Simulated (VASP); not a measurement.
# Mn3O (P1) in VASP: single point with PBE

Aim: the single point of Mn3O with PBE.

Program: VASP 6.6.1. These are calculated values, not measurements. Logs are shortened: lines on timing, memory, paths and dates and some standing lists are left out, and cuts for length are marked.

### Step 1. The cell of the first run

The typed cell holds 4 atoms: a = 3.271 Å, b = 3.317 Å, c = 3.202 Å, α = 96.23°, β = 89.77°, γ = 91.02°.

### Step 2. Single point, PBE

File INCAR:

```
SYSTEM = Mn3O
PREC     = Accurate       ! precision mode
ENCUT    = 600            ! plane-wave cutoff, eV
EDIFF    = 1E-6           ! SCF threshold, eV
ISMEAR   = -1             ! smearing method
SIGMA    = 0.15           ! smearing width, eV
LREAL    = .False.        ! projectors in reciprocal space
LASPH    = .True.         ! aspherical terms in the spheres
NELM     = 120            ! most SCF steps
ALGO     = Normal         ! electronic algorithm
ISIF     = 2              ! what is computed and relaxed
LWAVE    = .False.        ! write WAVECAR
LCHARG   = .False.        ! write CHGCAR
GGA      = PE             ! functional
NBANDS   = 30             ! bands
GGA_COMPAT= .False.
```

File KPOINTS:

```
Automatic mesh
0
Gamma
  2 2 2
  0.5 0.5 0.5
```

File POSCAR:

```
Mn3O
1.0
    3.2708610000     -0.0293250000      0.0055960000
   -0.0293250000      3.3120270000     -0.1771680000
    0.0055960000     -0.1771680000      3.1968100000
O Mn
1 3
Direct
    0.5394920000      0.4389510000      0.5756450000
    0.4935800000      0.9419520000      1.0593810000
    1.0353740000      0.4354970000      1.0577630000
    0.9961340000      0.9323540000      0.5404590000
```

Potentials or basis: VASP PAW PBE potentials, release 64 (O, Mn_pv).

On the command line:

```bash
cat potpaw_PBE.64/O/POTCAR potpaw_PBE.64/Mn_pv/POTCAR > POTCAR
mpirun -np 1 vasp_std > vasp.out
```

OUTCAR:

```text
SYSTEM = Mn3O
   PREC = Accurate
   ENCUT = 600
   EDIFF = 1E-6
   ISMEAR = -1
   LREAL = .False.
   LASPH = .True.
   NELM = 120
   ISIF = 2
   GGA = PE

 ion  position               nearest neighbor table
   1  0.539  0.439  0.576-   2 2.16   4 2.21   2 2.21   3 2.24   3 2.25   4 2.26   3 2.31   3 2.34
                             2 2.38   4 2.42   4 2.45   2 2.48
   2  0.494  0.942  0.059-   1 2.16   1 2.21   3 2.23   4 2.24   3 2.24   4 2.26   4 2.33   4 2.33
                             1 2.38   3 2.39   3 2.46   1 2.48
   3  0.035  0.435  0.058-   4 2.14   4 2.22   2 2.23   2 2.24   1 2.24   1 2.25   1 2.31   1 2.34
                             2 2.39   4 2.40   2 2.46   4 2.47
   4  0.996  0.932  0.540-   3 2.14   1 2.21   3 2.22   2 2.24   2 2.26   1 2.26   2 2.33   2 2.33
                             3 2.40   1 2.42   1 2.45   3 2.47

  LATTYP: Found a triclinic cell.
 ALAT       =     3.3168918138
 B/A-ratio  =     0.9652773299
 C/A-ratio  =     0.9861633797
 COS(alpha) =     0.0039519960
 COS(beta)  =     0.0178841270
 COS(gamma) =     0.1086014834

  Lattice vectors:

 A1 = (  -0.0293250000,   3.3120270000,  -0.1771680000)
 A2 = (  -0.0055960000,   0.1771680000,  -3.1968100000)
 A3 = (  -3.2708610000,   0.0293250000,  -0.0055960000)

Analysis of symmetry for initial positions (statically):
=====================================================================
 Subroutine PRICEL returns:
 Original cell was already a primitive cell.

 Routine SETGRP: Setting up the symmetry group for a
 triclinic supercell.

 Subroutine GETGRP returns: Found  1 space group operations
 (whereof  1 operations were pure point group operations)
 out of a pool of  2 trial point group operations.

The static configuration has the point symmetry C_1 .

Analysis of symmetry for dynamics (positions and initial velocities):
=====================================================================
 Subroutine PRICEL returns:
 Original cell was already a primitive cell.

 Routine SETGRP: Setting up the symmetry group for a
 triclinic supercell.

 Subroutine GETGRP returns: Found  1 space group operations
 (whereof  1 operations were pure point group operations)
 out of a pool of  2 trial point group operations.

The dynamic configuration has the point symmetry C_1 .

 Subroutine INISYM returns: Found  1 space group operations
 (whereof  1 operations are pure point group operations),
 and found     1 'primitive' translations

----------------------------------------------------------------------------------------

                                     Primitive cell

  volume of cell :      34.5262

  direct lattice vectors                    reciprocal lattice vectors
     3.270861000 -0.029325000  0.005596000     0.305754645  0.002686515 -0.000386335
    -0.029325000  3.312027000 -0.177168000     0.002686515  0.302851261  0.016779389
     0.005596000 -0.177168000  3.196810000    -0.000386335  0.016779389  0.313742428

  length of vectors
     3.270997241  3.316891814  3.201720474     0.305766691  0.303327631  0.314191038

  position of ions in fractional coordinates (direct lattice)
     0.539492000  0.438951000  0.575645000
     0.493580000  0.941952000  0.059381000
     0.035374000  0.435497000  0.057763000
     0.996134000  0.932354000  0.540459000

  ion indices of the primitive-cell ions
   primitive index   ion index
                 1           1
                 2           2
                 3           3
                 4           4

----------------------------------------------------------------------------------------

 KPOINTS: Automatic mesh

Automatic generation of k-mesh.
 Grid dimensions read from file:
 generate k-points for:    2    2    2

 Generating k-lattice:

  Cartesian coordinates                     Fractional coordinates (reciprocal lattice)
     0.152877323  0.001343257 -0.000193167     0.500000000  0.000000000 -0.000000000
     0.001343257  0.151425630  0.008389694    -0.000000000  0.500000000  0.000000000
    -0.000193167  0.008389694  0.156871214     0.000000000  0.000000000  0.500000000

  Length of vectors
     0.152883346  0.151663815  0.157095519

  Shift w.r.t. Gamma in fractional coordinates (k-lattice)
     0.500000000  0.500000000  0.500000000

 Subroutine IBZKPT returns following result:
 ===========================================

 Found      4 irreducible k-points:

 Following reciprocal coordinates:
            Coordinates               Weight
  0.250000  0.250000  0.250000      2.000000
 -0.250000  0.250000  0.250000      2.000000
  0.250000 -0.250000  0.250000      2.000000
 -0.250000 -0.250000  0.250000      2.000000
   k-points           NKPTS =      4   k-points in BZ     NKDIM =      4   number of bands    NBANDS=     30
   number of dos      NEDOS =    301   number of ions     NIONS =      4
   total plane-waves  NPLWV =  21952
   dimension x,y,z NGX =    28 NGY =   28 NGZ =   28
   dimension x,y,z NGXF=    56 NGYF=   56 NGZF=   56
   ions per type =               1   3
   NGX,Y,Z   is equivalent  to a cutoff of  14.23, 14.03, 14.54 a.u.
   NGXF,Y,Z  is equivalent  to a cutoff of  28.46, 28.07, 29.08 a.u.
 SYSTEM =  Mn3O
   PREC   = accura    normal or accurate (medium, high low for compatibility)
   ISTART =      0    job   : 0-new  1-cont  2-samecut
   ICHARG =      2    charge: 1-file 2-atom 10-const
   ISPIN  =      1    spin polarized calculation?
   LNONCOLLINEAR =      F non collinear calculations
   LSORBIT =      F    spin-orbit coupling
   LASPH  =      T    aspherical Exc in radial PAW
   ENCUT  =  600.0 eV  44.10 Ry    6.64 a.u.   6.53  6.62  6.39*2*pi/ulx,y,z
   NELM   =    120;   NELMIN=  2; NELMDL= -5     # of ELM steps
   EDIFF  = 0.1E-05   stopping-criterion for ELM
   LREAL  =      F    real-space projection
   EDIFFG = 0.1E-04   stopping-criterion for IOM
   NSW    =      0    number of steps for IOM
   IBRION =     -1    ionic relax: 0-MD 1-quasi-New 2-CG
   NFREE  =      0    steps in history (QN), initial steepest desc. (CG)
   ISIF   =      2    stress and relaxation
   ISYM   =      2    0-nonsym 1-usesym 2-fastsym
   POTIM  = 0.5000    time-step for ionic-motion
   TEBEG  =    0.0;   TEEND  =   0.0 temperature during run
   PSTRESS=    0.0 pullay stress
   NELECT =      45.0000    total number of electrons
   NUPDOWN=      -1.0000    fix difference up-down
   EMIN   =  10.00;   EMAX   =-10.00  energy-range for DOS
   EFERMI =   0.00;   METHOD = LEGACY
   ISMEAR =    -1;   SIGMA  =   0.15  broadening in eV -4-tet -1-fermi 0-gaus
   EFERMI_NEDOS =   21; number of points for ismear=-14 and -15
   IALGO  =     38    algorithm
   IMIX   =      4    mixing-type and parameters
     AMIX     =   0.40;   BMIX     =  1.00
     AMIX_MAG =   1.60;   BMIX_MAG =  1.00
  volume/ion in A,a.u.               =       8.63        58.25
  Fermi-wavevector in a.u.,A,eV,Ry     =   1.788256  3.379313 43.509501  3.197858
  Thomas-Fermi vector in A             =   2.851469
   LORBIT       =      0    0 simple, 1 ext, 2 COOP (PROOUT), +10 PAW based schemes
   GGA     = PE    functional components
   LHFCALC =     F    Hartree Fock is set to
   AEXX    =    0.0000 exact exchange contribution
   IVDW    =     0    specifies the selected vdW correction
   LEPSILON=     F    determine dielectric tensor
   LRPA    =     F    only Hartree local field effects (RPA)
 non-spin polarized calculation
  energy-cutoff  :      600.00
  volume of cell :       34.53
 maximum number of plane-waves:      1160
 NGX is ok and might be reduce to    28
   NGX = 13   NGY = 13   NGZ = 13

 number of electron      45.0000004 magnetization

 Free energy of the ion-electron system (eV)
  ---------------------------------------------------
  ext. energy  EPLUGINS =         0.00000000
  ---------------------------------------------------
  free energy    TOTEN  =       -28.87946846 eV

  energy without entropy =      -28.28262821  energy(sigma->0) =      -28.58104833

 E-fermi :  12.5506     XC(G=0): -14.4649

 val. band max:       12.5319933997   @ k =   0.2500  -0.2500   0.2500
 cond. band min:      12.6043838257   @ k =  -0.2500  -0.2500   0.2500
 fundamental gap:      0.0723904261
 Fermi energy:        12.5506126833

 k-point     1 :       0.2500    0.2500    0.2500
  band No.  band energies     occupation
      1     -36.3780      2.00000
      2     -36.0688      2.00000
      3     -35.8987      2.00000
      4     -35.8466      2.00000
      5     -35.7803      2.00000
      6     -35.6656      2.00000
      7     -35.4482      2.00000
      8     -35.3451      2.00000
      9     -35.3033      2.00000
     10      -8.6364      2.00000
     11       3.7525      2.00000
     12       4.7425      2.00000
     13       4.8181      2.00000
     14       7.3815      2.00000
     15       8.9079      2.00000
     16       9.2376      2.00000
     17       9.7466      2.00000
     18      10.3692      2.00000
     19      10.5344      2.00000
     20      10.6915      1.99999
     21      11.9137      1.97176
     22      12.2079      1.81522
     23      12.4297      1.38246
     24      12.6369      0.71995
     25      12.9109      0.16605
     26      13.2190      0.02296
     27      13.6161      0.00164
     28      14.5169      0.00000
     29      14.7769      0.00000
     30      18.2753      0.00000

 k-point     2 :      -0.2500    0.2500    0.2500
  band No.  band energies     occupation
      1     -36.3640      2.00000
      2     -36.0734      2.00000
      3     -35.9547      2.00000
      4     -35.8926      2.00000
      5     -35.7650      2.00000
      6     -35.6147      2.00000
      7     -35.4518      2.00000
      8     -35.3344      2.00000
      9     -35.2822      2.00000
     10      -8.6442      2.00000
     11       3.7744      2.00000
     12       4.7609      2.00000
     13       4.8575      2.00000
     14       7.3358      2.00000
     15       8.9216      2.00000
     16       9.1955      2.00000
     17       9.6554      2.00000
     18      10.3348      2.00000
     19      10.5217      2.00000
     20      10.7442      1.99999
     21      11.8807      1.97727
     22      12.1387      1.87939
     23      12.4542      1.31072
     24      12.7339      0.45518
     25      12.9755      0.11116
     26      13.1803      0.02960
     27      13.5936      0.00191
     28      14.5431      0.00000
     29      14.8378      0.00000
     30      18.1292      0.00000

 k-point     3 :       0.2500   -0.2500    0.2500
  band No.  band energies     occupation
      1     -36.6622      2.00000
      2     -36.1327      2.00000
      3     -35.9385      2.00000
      4     -35.8643      2.00000
      5     -35.7342      2.00000
      6     -35.5323      2.00000
      7     -35.3501      2.00000
      8     -35.2980      2.00000
      9     -35.1954      2.00000
     10      -8.7271      2.00000
     11       3.9475      2.00000
     12       4.9606      2.00000
     13       5.0398      2.00000
     14       7.1035      2.00000
     15       8.6811      2.00000
     16       8.9725      2.00000
     17       9.1495      2.00000
     18      10.0423      2.00000
     19      10.3300      2.00000
     20      10.9911      1.99994
     21      12.1761      1.84786
     22      12.5320      1.06198
     23      12.6123      0.79729
     24      12.9107      0.16630
     25      13.1015      0.04955
     26      13.2004      0.02595
     27      13.4663      0.00445
     28      14.0811      0.00007
     29      15.0020      0.00000
     30      17.8435      0.00000

 k-point     4 :      -0.2500   -0.2500    0.2500
  band No.  band energies     occupation
      1     -36.6379      2.00000
      2     -36.1387      2.00000
      3     -35.8953      2.00000
      4     -35.8775      2.00000
      5     -35.6993      2.00000
      6     -35.5724      2.00000
      7     -35.3575      2.00000
      8     -35.3313      2.00000
      9     -35.2018      2.00000
     10      -8.7124      2.00000
     11       3.9118      2.00000
     12       4.9359      2.00000
     13       4.9953      2.00000
     14       7.1310      2.00000
     15       8.6880      2.00000
     16       9.0738      2.00000
     17       9.1933      2.00000
     18      10.0571      2.00000
     19      10.3658      2.00000
     20      10.9220      1.99996
     21      12.1525      1.86850
     22      12.4660      1.27485
     23      12.6044      0.82266
     24      12.9478      0.13221
     25      13.0470      0.07053
     26      13.1734      0.03098
     27      13.6185      0.00162
     28      14.2101      0.00003
     29      14.9175      0.00000
     30      17.8107      0.00000

------------------------ aborting loop because EDIFF is reached ----------------------------------------

  FORCE on cell =-STRESS in cart. coord.  units (eV):
  Direction    XX          YY          ZZ          XY          YZ          ZX
  --------------------------------------------------------------------------------------
  -------------------------------------------------------------------------------------
  Total       11.2683198     13.1751582     11.9450123     -0.5027896     -1.4185276     -0.0519742
  in kB      522.9034665    611.3898060    554.3052057    -23.3318201    -65.8264084     -2.4118510
  external PRESSURE =     562.8661594 kB  Pullay stress =       0.0000000 kB

 VOLUME and BASIS-vectors are now :
 -----------------------------------------------------------------------------
  energy-cutoff  :      600.00
  volume of cell :       34.53
      direct lattice vectors                 reciprocal lattice vectors
     3.270861000 -0.029325000  0.005596000     0.305754645  0.002686515 -0.000386335
    -0.029325000  3.312027000 -0.177168000     0.002686515  0.302851261  0.016779389
     0.005596000 -0.177168000  3.196810000    -0.000386335  0.016779389  0.313742428

 POSITION                                       TOTAL-FORCE (eV/Angst)
 -----------------------------------------------------------------------------------
      1.75495      1.33601      1.76548         0.407990      0.183186      0.349169
      1.58714      3.09478      0.02571        -0.427677      0.223554      0.187387
      0.10326      1.43111      0.10770         1.354187      0.134826     -0.371429
      3.23390      2.96302      1.56814        -1.334500     -0.541567     -0.165127
 -----------------------------------------------------------------------------------
    total drift:                                0.000725     -0.000190      0.001081

  FREE ENERGIE OF THE ION-ELECTRON SYSTEM (eV)
  ---------------------------------------------------
  free  energy   TOTEN  =       -28.8794684598 eV

  energy  without entropy=      -28.2826282067  energy(sigma->0) =      -28.58104833
```

It took 7.2 s on 1 thread of Intel Xeon 8481C, shared host; peak memory 0.15 GiB.

What came out:

* Free energy: -28.8795 eV
* Pressure: 56.3 GPa
* Largest force: 1.450 eV/Å
* Band gap on the k mesh: zero (an odd number of electrons rules out a gap without spin polarisation)

Forces in eV/Å, atoms in the order of the input:
```
O    0.408  0.183  0.349
Mn  -0.428  0.224  0.187
Mn   1.354  0.135 -0.371
Mn  -1.335 -0.542 -0.165
```

Levels at points of the mesh, in eV from the Fermi level:
| k point | band 20 | band 21 | band 22 | band 23 | band 24 | band 25 |
| --- | --- | --- | --- | --- | --- | --- |
| (0.25, 0.25, 0.25) | -1.86 | -0.64 | -0.34 | -0.12 | 0.09 | 0.36 |

Caveat: the k points lie up to 0.99 Å⁻¹ apart, too coarse for converged energies and pressures of a metal; the run has no spin polarisation; forces of over 1 eV/Å act on the atoms, so gaps and moduli don't describe the material at rest. Spin polarisation is off, so any magnetic state and its effect on volume and gap are missing.

The gap in the log of VASP goes by the Fermi energy; the results here count the filled bands.